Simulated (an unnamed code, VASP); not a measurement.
Sn2Ge in VASP and in the unnamed code

```xyz
6
Lattice="4.4558 0.0000 0.0000 -2.2279 3.8588 0.0000 0.0000 0.0000 10.8303" Properties=species:S:1:pos:R:3 pbc="T T T"
Ge    0.0000    0.0000   -0.0811
Ge    2.2279    1.2863    7.2756
Sn    0.0000    2.5726    3.6217
Sn    2.2279    1.2863    9.9377
Sn    0.0000    2.5726    6.4598
Sn    0.0000    0.0000    2.5696
```

Alike in both runs: task single point; functional PBE; k mesh 6 × 6 × 2; occupations fermi-dirac, width 0.02 eV; non-collinear spin, spin-orbit coupling.

```csv
,VASP,unnamed code
version,VASP 6.6.1,unnamed code
potentials or method,"VASP PAW PBE potentials, release 64 (Ge_d, Sn_d)","plane waves, PAW"
plane-wave cutoff (eV),520,420
valence electrons in the cell,84,84
```

```tsv
	VASP	unnamed code	unnamed code less VASP
pressure (GPa)	1.8	1.8	+0.01
traceless stress, the component that is largest in VASP (GPa)	0.07	0.07	+0.002
rms of the force components (eV/Å)	0.026	0.026	-0.0001
```

Atom by atom the forces differ by 0.000 eV/Å (rms over components). The functional is the same, so the differences come from potentials, cutoffs and numerics.

Time and hardware:

|  | VASP | unnamed code |
| --- | --- | --- |
| wall time | not given | 59 s |
| run on | 4 cores (one MPI rank each) | 4 threads |
| processor | Intel Xeon Platinum 8375C (Ice Lake) | Intel Xeon at 2.5 GHz (Skylake/Cascade Lake) |
| launch command | `mpirun -np 4 vasp_ncl > vasp.out` | `dft run input.yaml --threads 4 --pin off --max-ram 6451MiB --backend cpu --events-out ev --progress --plain --runs-dir out` |

Each run was timed once on a host shared with other jobs, which can slow it. A time includes anything else that the run computed. The unnamed code was a development build.
